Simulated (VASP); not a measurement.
**AlGa3N2: single point with PBE**

The system is AlGa3N2.

```
CELL_PARAMETERS angstrom
3.05447 0.00000 0.00000
-1.52723 2.64525 0.00000
0.00000 0.00000 10.56815
ATOMIC_POSITIONS crystal
Al 0.00000 0.00000 0.00000
Ga 0.66667 0.33333 0.73072
Ga 0.33333 0.66667 0.26928
Ga 0.00000 0.00000 0.50000
N 0.66667 0.33333 0.90489
N 0.33333 0.66667 0.09511
```

* Program: VASP 6.6.1
* Task: single point
* Functional: PBE
* Potentials or basis: VASP PAW PBE potentials, release 64 (Al, Ga_d, N)
* Cutoff: 600 eV
* k mesh: 6 × 6 × 2
* Occupations: gaussian, width 0.1 eV
* Spin: no spin polarisation
* Dipole correction: no
* Further INCAR settings: ALGO = Normal; EDIFF = 1e-06; NBANDS = 35

```
Pressure               : -0.9 GPa
Largest force          : 0.036 eV/Å
Band gap on the k mesh : zero (bands 26 and 27 overlap by 0.78 eV)
```

Forces in eV/Å, atoms in the order of the input:
```
Al   0.000  0.000  0.000
Ga   0.000  0.000  0.036
Ga   0.000  0.000 -0.036
Ga   0.000  0.000  0.000
N    0.000  0.000 -0.033
N    0.000  0.000  0.033
```

Stress tensor (GPa, compression positive):
```
-0.82  0.00  0.00
 0.00 -0.82  0.00
 0.00  0.00 -1.19
```

Levels at points of the mesh, in eV from the Fermi level:
```csv
k point,band 24,band 25,band 26,band 27,band 28,band 29
"(0.00, 0.00, 0.00)",-0.65,0.15,0.15,3.14,5.61,7.19
"(0.50, 0.00, 0.00)",-1.95,-1.76,-1.36,-0.40,1.08,1.68
"(0.00, 0.00, 0.50)",-0.15,0.15,0.15,1.98,6.58,7.37
"(0.50, 0.00, 0.50)",-1.95,-1.27,-0.63,-0.40,0.60,1.29
```

Wall time 100 s on 1 thread of Intel(R) Xeon(R) Processor (Emerald Rapids), on a shared host, peak memory 0.23 GiB.

Caveat: the k points lie up to 0.40 Å⁻¹ apart, too coarse for converged energies and pressures of a metal; semilocal functionals underestimate gaps, and a narrow one can read as zero.
